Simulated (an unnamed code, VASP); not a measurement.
## ZrN: VASP beside the unnamed code

```xyz
8
Lattice="3.2492 0.0000 0.0000 0.0000 3.2492 0.0000 0.0000 0.0000 20.8927" Properties=species:S:1:pos:R:3 pbc="T T T"
Zr    0.0000    0.0000    7.1098
Zr    1.6246    1.6246    9.3143
Zr    0.0000    0.0000   11.5784
Zr    1.6246    1.6246   13.7829
N     1.6246    1.6246    6.9541
N     0.0000    0.0000    9.2716
N     1.6246    1.6246   11.6211
N     0.0000    0.0000   13.9386
```

Alike in both runs: functional PBE; k mesh 12 × 12 × 1; occupations methfessel-paxton of order 1, width 0.1 eV; no spin polarisation.

The unnamed code relaxed the structure, and its values are those at the end. VASP's run is a single point on that final structure, the one shown.

|  | VASP | unnamed code |
| --- | --- | --- |
| version | VASP 6.6.1 | unnamed code |
| potentials or method | VASP PAW PBE potentials, release 64 (Zr_sv, N), cutoff 520 eV | scalar-relativistic, plane waves, PAW |
| valence electrons in the cell | 68 | 68 |

VASP gave:

| Quantity | Value |
| --- | --- |
| gap on the k mesh at the Fermi level (eV) | none |
| rms of the force components (eV/Å) | 0.006 |

Estimate the unnamed code's values.

gap on the k mesh at the Fermi level (eV): none; rms of the force components (eV/Å): 0.001.

A gap of «none» marks a metal or a gap that the smearing closes. With one functional, cell and mesh, what is left measures potentials, basis and numerics. The unnamed code's warnings: vacuum density over bound.

How long it took:

|  | VASP | unnamed code |
| --- | --- | --- |
| wall time | not given | 32 s |
| run on | 1 core | 4 threads |
| processor | AMD EPYC 9R45 (Zen 5) | Intel Xeon 6975P-C (Granite Rapids) |
| launch command | `mpirun -np 1 vasp_std > vasp.out` | `dft run input.yaml --threads 4 --pin off --max-ram 10240MiB --backend cpu --events-out ev --progress --plain --runs-dir out` |

Each run was timed once on a host shared with other jobs, which can slow it. The unnamed code's time covers its whole relaxation, of 7 steps. The unnamed code was a development build. These times show the scale of the cost.
